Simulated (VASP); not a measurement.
# CsBr: single point with LDA

CsBr:

```
Cs Br
1.0
     4.23732    0.00000    0.00000
     0.00000    4.23732    0.00000
     0.00000    0.00000    4.23732
Cs Br
1 1
Direct
  0.00000 0.00000 0.00000
  0.50000 0.50000 0.50000
```

| Property | Result |
| --- | --- |
| Program | VASP 6.6.1 |
| Task | single point |
| Functional | LDA |
| Potentials or basis | VASP PAW LDA potentials, release 64 (Cs_sv, Br) |
| Cutoff | 500 eV |
| k mesh | 6 × 6 × 6 |
| Occupations | fermi-dirac, width 0.05 eV |
| Spin | no spin polarisation |

The pressure is -1.2 GPa. The band gap on the k mesh is 4.27 eV.

Levels at points of the mesh, in eV from the valence-band top:
| k point | band 6 | band 7 | band 8 | band 9 | band 10 | band 11 |
| --- | --- | --- | --- | --- | --- | --- |
| (0.00, 0.00, 0.00) | 0.00 | 0.00 | 0.00 | 4.27 | 4.62 | 4.62 |
| (0.50, 0.00, 0.00) | -1.48 | -0.26 | -0.26 | 5.69 | 7.23 | 7.67 |
| (0.50, 0.50, 0.00) | -0.60 | -0.60 | -0.02 | 5.00 | 5.28 | 7.10 |
| (0.50, 0.50, 0.50) | -1.33 | -1.33 | -1.33 | 8.33 | 8.33 | 8.33 |

Wall time 19 s on 1 thread of Intel(R) Xeon(R) Platinum 8259CL CPU @ 2.50GHz (Skylake/Cascade Lake), on a shared host, peak memory 0.16 GiB.

Caveat: spin-orbit coupling is left out, which moves the levels of the heavy elements.
